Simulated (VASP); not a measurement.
## ScRu3: single point with PBE

The system is ScRu3.

```
Ru Sc
1.0
     3.97439    0.00000    0.00000
     0.00000    3.97439    0.00000
     0.00000    0.00000    3.97439
Ru Sc
3 1
Direct
  0.00000 0.50000 0.50000
  0.50000 0.00000 0.50000
  0.50000 0.50000 0.00000
  0.00000 0.00000 0.00000
```

```
Program                 : VASP 6.6.1
Task                    : single point
Functional              : PBE
Potentials or basis     : VASP PAW PBE potentials, release 64 (Ru_pv, Sc_sv)
Cutoff                  : 400 eV
k mesh                  : 9 × 9 × 9
Occupations             : fermi-dirac, width 0.1 eV
Spin                    : no spin polarisation
Dipole correction       : no
k mesh for the DOS      : 14 × 14 × 14
Occupations for the DOS : tetrahedron
Further INCAR settings  : ALGO = Normal; EDIFF = 1e-06; NBANDS = 34
```

```yaml
Valence_electrons_inside_the_program's_atomic_spheres: Ru 12.56; Sc 9.65
```

Levels at points of the mesh, in eV from the Fermi level:
| k point | band 25 | band 26 | band 27 | band 28 | band 29 | band 30 |
| --- | --- | --- | --- | --- | --- | --- |
| (0.00, 0.00, 0.00) | 0.66 | 1.74 | 2.17 | 2.17 | 2.17 | 3.82 |
| (0.50, 0.00, 0.00) | -0.52 | -0.17 | -0.17 | -0.06 | 0.92 | 2.17 |
| (0.50, 0.50, 0.00) | -0.68 | -0.67 | -0.67 | -0.07 | 0.14 | 0.20 |
| (0.50, 0.50, 0.50) | -0.46 | 1.09 | 1.56 | 1.56 | 1.56 | 1.76 |

Run time: 2.5 min on 1 thread of Intel(R) Xeon(R) Processor (Emerald Rapids) (shared host), peak memory 0.26 GiB.
